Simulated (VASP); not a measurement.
Here is a VASP 6.6.1 calculation.

INCAR

```
SYSTEM = Ba
PREC = Accurate
ENCUT = 520
EDIFF = 1E-6
ISMEAR = -1
SIGMA = 0.1
LREAL = .FALSE.
LASPH = .TRUE.
NELM = 150
ALGO = Normal
ISIF = 2
LWAVE = .FALSE.
LCHARG = .FALSE.
LNONCOLLINEAR = .TRUE.
MAGMOM = 0.354 0.354 0
LORBIT = 11
GGA = RP
IVDW = 12
NBANDS = 21
```

Contents of KPOINTS:

```
Automatic mesh
0
G
  6 6 6
  0 0 0
```

POSCAR

```
Ba
1.0
   -2.5065000000      2.5065000000      2.5065000000
    2.5065000000     -2.5065000000      2.5065000000
    2.5065000000      2.5065000000     -2.5065000000
Ba
1
Direct
    0.0000000000      0.0000000000      0.0000000000
```

Potentials or basis: VASP PAW PBE potentials, release 64 (Ba_sv).

The run is started by

```sh
$ cat potpaw_PBE.64/Ba_sv/POTCAR > POTCAR
$ mpirun -np 1 vasp_ncl > vasp.out
```

Estimate the pressure.

-5.6 GPa.

Estimate the dispersion energy per atom.

-1.283 eV.

Moments on the atoms (μB; x, y, z):
```
Ba  0.00 0.00 0.00
```

Caveat: the cell stands under tension; the dispersion term is far too large for a dense solid, which distorts pressure and volume; the PAW data sets were made with another functional, which shifts forces and pressure a little.

The RPBE+D3(BJ) single point behind this took 74 s of wall time on one MPI rank of AMD EPYC 9R45 (Zen 5). The host was shared with other jobs.
